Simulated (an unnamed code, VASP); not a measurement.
# Two plane-wave programs on GaAs

File INCAR:

```
PREC = Accurate
ENCUT = 400
EDIFF = 1E-8
ISMEAR = -1
SIGMA = 0.05
LREAL = F
LASPH = T
NELM = 120
ALGO = Normal
ISIF = 2
LWAVE = F
LCHARG = F
GGA = CA
LEFG = T
NBANDS = 16
GGA_COMPAT = F
```

File KPOINTS:

```
Automatic mesh
0
Gamma
  11 11 11
```

POSCAR

```
GaAs
1.0
    0.0848055000      2.8692527500      2.8692527500
    2.8692527500      0.0848055000      2.8692527500
    2.8692527500      2.8692527500      0.0848055000
Ga As
1 1
Direct
    0.0000000000      0.0000000000      0.0000000000
    0.7500000000      0.7500000000      0.7500000000
```

Input for the unnamed code:

```yaml
crystal:
  lattice:
    - [0.0848055, 2.86925275, 2.86925275]
    - [2.86925275, 0.0848055, 2.86925275]
    - [2.86925275, 2.86925275, 0.0848055]
  atoms:
    - { symbol: Ga, position: [0.0, 0.0, 0.0] }
    - { symbol: As, position: [0.75, 0.75, 0.75] }
kpoints:
  mp_grid: { grid: [11, 11, 11] }
scf:
  occupations: { method: fermi_dirac, width: 0.05 }
hamiltonian:
  xc: lda
  pseudopotentials: { kind: paw }
output:
  forces: true
  stress: true
  eigenvalues: true
  efg: { contact_densities: true }
```

Change from the starting cell: equal xy, yz and zx shear strains of +3 %, PAW files.

Alike in both runs: task electric field gradients; functional LDA; k mesh 11 × 11 × 11; occupations fermi-dirac, width 0.05 eV; no spin polarisation.

```csv
,VASP,unnamed code
version,VASP 6.6.1,unnamed code
potentials or method,"VASP PAW LDA potentials, release 64 (Ga_d, As)","PAW with the unnamed code's default frozen-core files, scalar-relativistic"
plane-wave cutoff (eV),400,420
valence electrons in the cell,18,28
```

|  | VASP | unnamed code | unnamed code less VASP |
| --- | --- | --- | --- |
| rms of the force components (eV/Å) | 0.166 | 0.160 | -0.0057 |
| size of Vzz on the site where it differs most (V/Å²) | 26.2 | 25.1 | -1.05 |

LDA's correlation is that of Perdew and Zunger in VASP and of Perdew and Wang (1992) in the unnamed code. Atom by atom the forces differ by 0.006 eV/Å (rms over components). VASP's potentials hold 18 valence electrons a cell and the unnamed code's 28, so a difference there can come from the potentials and not from the codes.

How long it took:

|  | unnamed code | VASP |
| --- | --- | --- |
| wall time | 5.6 s | not given |
| run on | 1 thread | 1 core |
| processor | Intel Xeon 6975P-C (Granite Rapids) | Intel Xeon Platinum 8375C (Ice Lake) |
| launch command | `dft run input.yaml --threads 1 --pin off --max-ram 3072MiB --backend cpu --events-out ev --progress --plain --runs-dir out` | `mpirun -np 1 vasp_std > vasp.out` |

Each run was timed once on a shared host, so it is rough. A run may also have computed things that aren't shown. The unnamed code was a development build.
